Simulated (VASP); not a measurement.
Wanted: the native input for a VASP 6.6.1 run.

```
Task                   : single point
Functional             : r2SCAN
Potentials or basis    : VASP PAW PBE potentials, release 64 (Ni, O)
Cutoff                 : 660 eV
k mesh                 : 7 × 7 × 7
Occupations            : tetrahedron
Spin                   : collinear spin, ferromagnetic start
Starting moments       : [1.82, 0.32] μB
Dipole correction      : no
Further INCAR settings : ALGO = Normal; EDIFF = 1e-06; NBANDS = 19
```

Crystal: NiO.

```
CELL_PARAMETERS angstrom
0.00955 2.05005 2.05002
2.06922 -0.00052 2.06009
2.07073 2.06164 -0.00203
ATOMIC_POSITIONS crystal
Ni 0.01213 0.01221 0.98143
O 0.49897 0.53086 0.48120
```

The input as run:

POSCAR

```
NiO
1.0
    0.0095540000      2.0500540000      2.0500170000
    2.0692180000     -0.0005170000      2.0600880000
    2.0707310000      2.0616380000     -0.0020300000
Ni O
1 1
Direct
    0.0121350000      0.0122070000      0.9814330000
    0.4989660000      0.5308610000      0.4812040000
```

INCAR.step1

```
PREC = Accurate
ENCUT = 660
ISMEAR = -5
SIGMA = 0.1
LREAL = F
LASPH = T
NELM = 200
ISPIN = 2
MAGMOM = 1.82 0.32
LMAXMIX = 4
NBANDS = 19
GGA = PE
ALGO = Normal
EDIFF = 1E-5
LWAVE = T
LCHARG = F
GGA_COMPAT = F
```

INCAR.step2

```
PREC = Accurate
ENCUT = 660
EDIFF = 1E-6
ISMEAR = -5
SIGMA = 0.1
LREAL = F
LASPH = T
NELM = 200
ALGO = Normal
ISIF = 2
LWAVE = F
LCHARG = F
ISPIN = 2
MAGMOM = 1.82 0.32
LORBIT = 11
LMAXMIX = 4
METAGGA = R2SCAN
LMIXTAU = T
NBANDS = 19
ISTART = 1
GGA_COMPAT = F
```

KPOINTS

```
regular mesh
0
Gamma
  7 7 7
```

Potentials or basis: VASP PAW PBE potentials, release 64 (Ni, O).

Command:

```bash
$ cat potpaw_PBE.64/Ni/POTCAR potpaw_PBE.64/O/POTCAR > POTCAR
$ cp INCAR.step1 INCAR
$ mpirun -np 1 vasp_std > vasp.out
$ cp INCAR.step2 INCAR
$ mpirun -np 1 vasp_std > vasp.out
```

It gave:

```
Pressure                                              : 12.1 GPa
Largest force                                         : 0.217 eV/Å
Band gap on the k mesh                                : 0.66 eV (least direct gap 1.91 eV)
Net moment                                            : 2.00 μB per cell
Site moments                                          : Ni +1.69; O +0.28 μB
Valence electrons inside the program's atomic spheres : Ni 9.02; O 5.08
```

Caveat: the cell stands under pressure; the PAW data sets were made with another functional, which shifts forces and pressure a little; a cell with one magnetic atom can't hold antiferromagnetic order, which such compounds often take.

It took 5.3 min on 1 thread of Oxide Virtual Turin-like Processor, with other jobs on the host, peak memory 0.22 GiB.
